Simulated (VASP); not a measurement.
Runs of VASP 6.6.1 on GdO. Symmetry: F-43m, No. 216, cubic system. Conventional cell: a = 5.400 Å, b = 5.400 Å, c = 5.400 Å, α = 90.00°, β = 90.00°, γ = 90.00°. Within 3.1 Å of Gd (site symmetry -43m) lie 4 O at 2.34 Å. O (site symmetry -43m) has 4 Gd at 2.34 Å within 3.1 Å. 

```csv
level,spin,k mesh,cutoff (eV),smearing,grid for exact exchange (PRECFOCK),share of exact exchange,second try,gap on the mesh (eV),pressure (GPa),moment (μB)
PBE,"non-collinear, typed start, SOC",7 × 7 × 7,520,methfessel-paxton 0.005 eV,-,-,-,-,-0.5,7.50
PBE0,"collinear, ferromagnetic start",6 × 6 × 6,520,fermi-dirac 0.05 eV,Normal,0.25,-,none,-2.1,7.99
PBE,off,9 × 9 × 9,800,fermi-dirac 0.05 eV,-,-,not_converged,none,(a),-
PBE,"non-collinear, typed start, SOC",7 × 7 × 7,520,methfessel-paxton 0.025 eV,-,-,-,-,-0.6,(b)
PBE,"non-collinear, typed start, SOC",7 × 7 × 7,520,methfessel-paxton 0.01 eV,-,-,-,-,-0.5,7.50
```

Alike in all rows: task single point; potentials or basis VASP PAW PBE potentials, release 64 (Gd, O); cell as given.

Task: Fill in the values left out.

Result: (a) -4.4; (b) 7.51.

Caveats: a cell with one magnetic atom can't hold antiferromagnetic order, which such compounds often take (at least some runs); semilocal functionals describe open f shells poorly, which spoils levels, moments and volumes (at least some runs); spin-orbit coupling is left out, which moves the levels of the heavy elements (at least some runs); the PAW data sets were made with another functional, which shifts forces and pressure a little (at least some runs); the cell stands under tension (at least some runs).

A k mesh can miss the band edges, and rows without SOC leave out spin-orbit coupling on Gd.

A gap of «none» marks levels without a gap at the run's occupations.

Wall times with 2 atoms in the input: PBE single point, 1.8 min on 4 MPI ranks of Intel Xeon Platinum 8259CL (Skylake/Cascade Lake); PBE single point with spin-orbit coupling (3 runs), 17 to 23 min each on one MPI rank of Intel Xeon 8259CL; PBE0 single point, 27 min on 4 MPI ranks of Intel Xeon 6975P-C (Granite Rapids). Launch command of the longest: `mpirun -np 4 vasp_std > vasp.out`. Each time covers all that its run computed. The hosts were shared with other jobs, which can slow a run.
